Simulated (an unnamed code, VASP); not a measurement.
**Two plane-wave programs on Si**

File INCAR:

```
SYSTEM = Si
PREC = Accurate ; ENCUT = 520
EDIFF = 1E-6 ; ISMEAR = 0
SIGMA = 0.1 ; LREAL = .False.
LASPH = .True. ; NELM = 60
ALGO = Normal ; ISIF = 2
LWAVE = .False. ; LCHARG = .False.
LDIPOL = .True. ; IDIPOL = 3
DIPOL = 0.5 0.5 0.500 ; NBANDS = 11
```

The input KPOINTS:

```
regular mesh
0
Gamma
  15 15 1
  0 0 0
```

The input POSCAR:

```
Si
1.0
    3.8920000000      0.0000000000      0.0000000000
   -1.9460000000      3.3705708715      0.0000000000
    0.0000000000      0.0000000000     28.0000000000
Si
2
Direct
    0.3333333333      0.6666666667      0.5025535714
    0.6666666667      0.3333333333      0.4974464286
```

Input for the unnamed code:

```yaml
crystal:
  lattice:
    - [3.892, 0.0, 0.0]
    - [-1.946, 3.3705708715, 0.0]
    - [0.0, 0.0, 28.0]
  atoms:
    - { symbol: Si, position: [0.3333333333, 0.6666666667, 0.5025535714] }
    - { symbol: Si, position: [0.6666666667, 0.3333333333, 0.4974464286] }
  periodic: [true, true, false]
basis:
  ecutwfc: 420
kpoints:
  mp_grid: { grid: [15, 15, 1] }
hamiltonian:
  xc: lda
  pseudopotentials: { kind: paw, paw: { folder: soft_1 } }
scf:
  occupations: { method: gaussian, width: 0.1 }
output:
  forces: true
  stress: true
  eigenvalues: true
```

Alike in both runs: task single point; functional LDA; k mesh 15 × 15 × 1; occupations gaussian, width 0.1 eV; no spin polarisation.

|  | VASP | unnamed code |
| --- | --- | --- |
| version | VASP 6.6.1 | unnamed code |
| potentials or method | VASP PAW LDA potentials, release 64 (Si) | scalar-relativistic, plane waves, PAW |
| plane-wave cutoff (eV) | 520 | 420 |
| valence electrons in the cell | 8 | 8 |

```tsv
	VASP	unnamed code	unnamed code less VASP
gap on the k mesh at the Fermi level (eV)	none	none	-
rms of the force components (eV/Å)	0.042	0.042	-0.0006
```

The unnamed code warns that its potentials were made for another functional, while VASP's fit it. LDA's correlation is that of Perdew and Zunger in VASP and of Perdew and Wang (1992) in the unnamed code. Atom by atom the forces differ by 0.001 eV/Å (rms over components). A gap of «none» marks a metal or a gap that the smearing closes.

Time and hardware:

- unnamed code: 5.4 s of wall time on 1 thread of an Arm Neoverse V1, started by `dft run input.yaml --threads 1 --pin off --max-ram 3072MiB --backend cpu --events-out ev --progress --plain --runs-dir out`.

Each run was timed once on a shared host, so it is rough. A run may also have computed things that aren't shown. The unnamed code was a development build. These times show the scale of the cost.
